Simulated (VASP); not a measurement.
Hf7SiO15 (a cell with a defect), 23 atoms in the cell. The cell holds a defect, 23 atoms: a = 7.328 Å, b = 7.328 Å, c = 7.328 Å, α = 121.07°, β = 121.07°, γ = 88.16°. 

- Program: VASP 6.6.1
- Task: single point
- Functional: PBE
- Potentials or basis: VASP PAW PBE potentials, release 64 (Hf_pv, Si, O)
- Cutoff: 520 eV
- k mesh: 1 × 1 × 1, shifted
- Occupations: fermi-dirac, width 0.01 eV
- Spin: no spin polarisation
- Dipole correction: no
- Charge: 2
- Further INCAR settings: ALGO = Normal; EDIFF = 1e-06; NBANDS = 99; NELECT = 162.0

Potentials or basis: VASP PAW PBE potentials, release 64 (Hf_pv, Si, O).

Command:

```sh
$ cat potpaw_PBE.64/Hf_pv/POTCAR potpaw_PBE.64/Si/POTCAR potpaw_PBE.64/O/POTCAR > POTCAR
$ mpirun -np 1 vasp_std > vasp.out
```

Hardware: 1 thread of Intel Xeon 8481C, with other jobs on the host.

Question: How long does it take, and how much memory?

Answer: It took 2.8 min on 1 thread of Intel Xeon 8481C, on a shared host, peak memory 0.43 GiB. Counts: scf iterations 17, k points 1.
